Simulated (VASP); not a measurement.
**KF: single point with HSE06**

The system is KF.

```xyz
4
Lattice="4.4847 0.0000 0.0000 -2.2424 3.8839 0.0000 0.0000 0.0000 5.2717" Properties=species:S:1:pos:R:3 pbc="T T T"
K     0.0000    2.5893    1.3179
K     2.2424    1.2946    3.9538
F     2.2424    1.2946    1.3179
F     0.0000    2.5893    3.9538
```

* Program: VASP 6.6.1
* Task: single point
* Functional: HSE06
* Potentials or basis: VASP PAW PBE potentials, release 64 (K_sv, F)
* Cutoff: 520 eV
* k mesh: 6 × 6 × 4
* Occupations: gaussian, width 0.01 eV
* Spin: no spin polarisation
* Dipole correction: no
* Grid for exact exchange (PRECFOCK): Normal
* Further INCAR settings: ALGO = Normal; EDIFF = 1e-06; NBANDS = 24
* Share of exact exchange: 0.25
* Screening parameter: 0.2079 1/Å

The pressure is 0.7 GPa and the band gap on the k mesh is 7.26 eV.

Stress tensor (GPa, compression positive):
```
0.62 0.00 0.00
0.00 0.62 0.00
0.00 0.00 0.89
```

Levels at points of the mesh, in eV from the valence-band top:
```
           k point  band 13  band 14  band 15  band 16  band 17  band 18  band 19  band 20
(0.00, 0.00, 0.00)    -0.30    -0.30    -0.15     0.00     7.26    12.03    12.81    12.81
(0.50, 0.00, 0.00)    -0.18    -0.12    -0.11    -0.08     9.20    10.94    11.23    11.82
(0.00, 0.00, 0.50)    -0.33    -0.33    -0.33    -0.33     8.90     8.90    13.24    13.24
(0.50, 0.00, 0.50)    -0.31    -0.31    -0.17    -0.17     9.95     9.95    12.83    12.83
```

Run time: 34 min on 4 MPI ranks on Intel(R) Xeon(R) 6975P-C (Granite Rapids), on a shared host, peak memory 0.37 GiB a rank.

Caveat: the PAW data sets were made with another functional, which shifts forces and pressure a little. A k mesh can miss the band edges.
